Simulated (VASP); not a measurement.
# GaP (sol) (Imm2) in VASP: a series of runs, part 2 of 2

VASP 6.6.1.

## Step 3: Relaxation of the atoms, PBEsol (strained cell)

INCAR reads:

```
SYSTEM = GaP
ALGO = Normal
EDIFF = 1E-7
EDIFFG = -0.002
ENCUT = 450
GGA = PS
GGA_COMPAT = .FALSE.
IBRION = 2
ISIF = 2
ISMEAR = 0
LASPH = .TRUE.
LCHARG = .FALSE.
LREAL = .FALSE.
LWAVE = .FALSE.
NELM = 120
NELMIN = 4
NSW = 60
PREC = Accurate
SIGMA = 0.02
```

KPOINTS reads:

```
k-points
0
G
  8 8 8
  0 0 0
```

POSCAR reads:

```
GaP
1.0
   -0.0169964822      2.7092392550      2.7262357371
    2.7092392550     -0.0169964822      2.7262357371
    2.6922427728      2.6922427728      0.0000000000
Ga P
1 1
Direct
    0.0000000000      0.0000000000      0.0000000000
    0.2500000000      0.2500000000      0.2500000000
```

Potentials or basis: VASP PAW PBE potentials, release 64 (Ga_d, P).

Started as:

```console
$ cat potpaw_PBE.64/Ga_d/POTCAR potpaw_PBE.64/P/POTCAR > POTCAR
$ mpirun -np 1 vasp_std > vasp.out
```

It took 2.1 min on 1 thread of Intel Xeon 8259CL, shared host; peak memory 0.18 GiB.

The run converged. Its results:

| Property | Result |
| --- | --- |
| Free energy | -9.9187 eV |
| Energy gained by relaxing | 0.2 meV/atom |
| Ionic steps | 3 |
| Pressure after relaxing | 0.3 GPa |
| Band gap on the k mesh | 1.41 eV, indirect (least direct gap 1.77 eV) |

Stress tensor (GPa, compression positive):
```
 0.43  0.86  0.00
 0.86  0.43  0.00
 0.00  0.00 -0.05
```

The path:
```
step  energy change (eV)  largest force (eV/Å)  pressure (GPa)
   1              0.0000                0.0978            0.29
   2             -0.0005                0.0021            0.27
   3             -0.0005                0.0000            0.27
```

Final structure:
```
Ga P
1.0
    -0.01700    2.70924    2.72624
     2.70924   -0.01700    2.72624
     2.69224    2.69224    0.00000
Ga P
1 1
Direct
  0.99912 0.99912 0.00088
  0.25088 0.25088 0.24912
```

Levels at points of the mesh, in eV from the valence-band top:
| k point | band 7 | band 8 | band 9 | band 10 | band 11 | band 12 |
| --- | --- | --- | --- | --- | --- | --- |
| (0.00, 0.00, 0.00) | -0.10 | -0.09 | 0.00 | 1.77 | 3.68 | 3.78 |
| (0.50, 0.00, 0.00) | -6.84 | -1.23 | -1.13 | 1.62 | 4.57 | 4.66 |
| (0.50, 0.50, 0.00) | -6.95 | -2.86 | -2.71 | 1.42 | 1.72 | 10.55 |
| (0.00, 0.00, 0.50) | -6.81 | -1.25 | -1.24 | 1.49 | 4.55 | 4.56 |
| (0.50, 0.00, 0.50) | -6.91 | -2.83 | -2.83 | 1.41 | 1.62 | 10.54 |

Caveat: the cell differs from its parent crystal (strained cell); the PAW data sets were made with another functional, which shifts forces and pressure a little.

## Step 4: Relaxation of the atoms, PBEsol (strained cell)

INCAR reads:

```
SYSTEM = GaP
PREC = Accurate
ENCUT = 450
EDIFF = 1E-7
ISMEAR = 0
SIGMA = 0.02
LREAL = .False.
LASPH = .True.
NELM = 120
ALGO = Normal
ISIF = 2
LWAVE = .False.
LCHARG = .False.
GGA = PS
IBRION = 2
NSW = 60
EDIFFG = -0.002
GGA_COMPAT = .False.
NELMIN = 4
```

KPOINTS reads:

```
regular mesh
0
Gamma
  8 8 8
  0 0 0
```

POSCAR reads:

```
GaP
1.0
   -0.0144187413      2.7066615142      2.7310594873
    2.7066615142     -0.0144187413      2.7310594873
    2.6922427728      2.6922427728      0.0000000000
Ga P
1 1
Direct
   -0.0007734217     -0.0007734217      0.0007734217
    0.2507734217      0.2507734217      0.2492265783
```

Potentials or basis: VASP PAW PBE potentials, release 64 (Ga_d, P).

Started as:

```console
$ cat potpaw_PBE.64/Ga_d/POTCAR potpaw_PBE.64/P/POTCAR > POTCAR
$ mpirun -np 1 vasp_std > vasp.out
```

OUTCAR:

```text
SYSTEM = GaP
   PREC = Accurate
   ENCUT = 450
   EDIFF = 1E-7
   ISMEAR = 0
   LREAL = .False.
   LASPH = .True.
   NELM = 120
   ISIF = 2
   GGA = PS
   IBRION = 2
   NSW = 60
   EDIFFG = -0.002
   NELMIN = 4

 ion  position               nearest neighbor table
   1  0.999  0.999  0.001-   2 2.35   2 2.35   2 2.35   2 2.35
   2  0.251  0.251  0.249-   1 2.35   1 2.35   1 2.35   1 2.35

  LATTYP: Found a body centered orthorhombic cell.
 ALAT       =     3.8074062425
[... 614 lines left out ...]
      8       3.4913      2.00000
      9       3.5842      2.00000
     10       7.5834      0.00000
     11       8.6177      0.00000
     12      10.2252      0.00000
     13      10.3304      0.00000

 [... further k-points ...]
[... 5 lines left out ...]
  --------------------------------------------------------------------------------------
  -------------------------------------------------------------------------------------
  Total        0.1280338      0.1280338     -0.0446512      0.1829309     -0.0000000     -0.0000000
  in kB        5.1264720      5.1264720     -1.7878342      7.3245501     -0.0000000     -0.0000000
  external PRESSURE =       2.8217033 kB  Pullay stress =       0.0000000 kB

 VOLUME and BASIS-vectors are now :
 -----------------------------------------------------------------------------
  energy-cutoff  :      450.00
  volume of cell :       40.01
      direct lattice vectors                 reciprocal lattice vectors
    -0.014418741  2.706661514  2.731059487    -0.183750552  0.183750552  0.183079132
     2.706661514 -0.014418741  2.731059487     0.183750552 -0.183750552  0.183079132
     2.692242773  2.692242773  0.000000000     0.185718764  0.185718764 -0.183079132

 POSITION                                       TOTAL-FORCE (eV/Angst)
 -----------------------------------------------------------------------------------
      2.69224      2.69224      5.45802        -0.000000     -0.000000     -0.000067
      1.34612      1.34612      1.36963         0.000000      0.000000      0.000067
 -----------------------------------------------------------------------------------
    total drift:                               -0.000000     -0.000000      0.000044

  FREE ENERGIE OF THE ION-ELECTRON SYSTEM (eV)
  ---------------------------------------------------
  free  energy   TOTEN  =        -9.9188332326 eV

  energy  without entropy=       -9.9188332326  energy(sigma->0) =       -9.91883323

 reached required accuracy - stopping structural energy minimisation
```

OSZICAR:

```text
N       E                     dE             d eps       ncg     rms          rms(c)
DAV:   1     0.733492868840E+02    0.73349E+02   -0.87923E+03  2534   0.183E+03
DAV:   2    -0.475402633886E+01   -0.78103E+02   -0.75547E+02  2740   0.306E+02
DAV:   3    -0.101111757900E+02   -0.53571E+01   -0.53339E+01  3065   0.711E+01
[... 12 lines left out ...]
       N       E                     dE             d eps       ncg     rms          rms(c)
DAV:   1    -0.991883306964E+01   -0.13139E-06   -0.67148E-05  2980   0.672E-02    0.119E-03
DAV:   2    -0.991883322973E+01   -0.16008E-06   -0.16424E-06  2866   0.126E-02    0.416E-04
DAV:   3    -0.991883323241E+01   -0.26830E-08   -0.41948E-08  1508   0.234E-03    0.262E-04
DAV:   4    -0.991883323259E+01   -0.18372E-09   -0.13058E-08  1270   0.142E-03
   2 F= -.99188332E+01 E0= -.99188332E+01  d E =-.328118E-06
```

Wall time 93 s (1 thread of Intel Xeon 8259CL, shared host); peak memory 0.18 GiB.

Results:

```
Free energy               : -9.9188 eV
Energy gained by relaxing : 0.0 meV/atom
Ionic steps               : 2
Pressure after relaxing   : 0.3 GPa
Band gap on the k mesh    : 1.41 eV, indirect (least direct gap 1.78 eV)
```

Stress tensor (GPa, compression positive):
```
 0.51  0.73  0.00
 0.73  0.51  0.00
 0.00  0.00 -0.18
```

Final structure:
```xyz
2
Lattice="-0.0144 2.7067 2.7311 2.7067 -0.0144 2.7311 2.6922 2.6922 0.0000" Properties=species:S:1:pos:R:3 pbc="T T T"
Ga    2.6922    2.6922    5.4580
P     1.3461    1.3461    1.3696
```

Caveat: the cell differs from its parent crystal (strained cell); the PAW data sets were made with another functional, which shifts forces and pressure a little. A k mesh can miss the band edges.

## Step 5: The runs side by side

```tsv
cell	gap on the mesh (eV)	pressure (GPa)
atoms relaxed from a = 3.845, b = 3.845, c = 3.807 Å, angles 60.3, 60.3, 60.0°, 2 atoms	1.41	0.3
atoms relaxed from a = 3.844, b = 3.844, c = 3.807 Å, angles 60.3, 60.3, 60.2°, 2 atoms	1.41	0.3
atoms relaxed from a = 3.845, b = 3.845, c = 3.807 Å, angles 60.3, 60.3, 60.1°, 2 atoms	1.41	0.3
```

Alike in all rows: task relaxation of the atoms; level PBEsol; potentials or basis VASP PAW PBE potentials, release 64 (Ga_d, P); no spin polarisation; k mesh 8 × 8 × 8; cutoff (eV) 450; smearing gaussian 0.02 eV.

Caveats: the PAW data sets were made with another functional, which shifts forces and pressure a little.

Absolute energies hang on the potentials; compare differences alone.
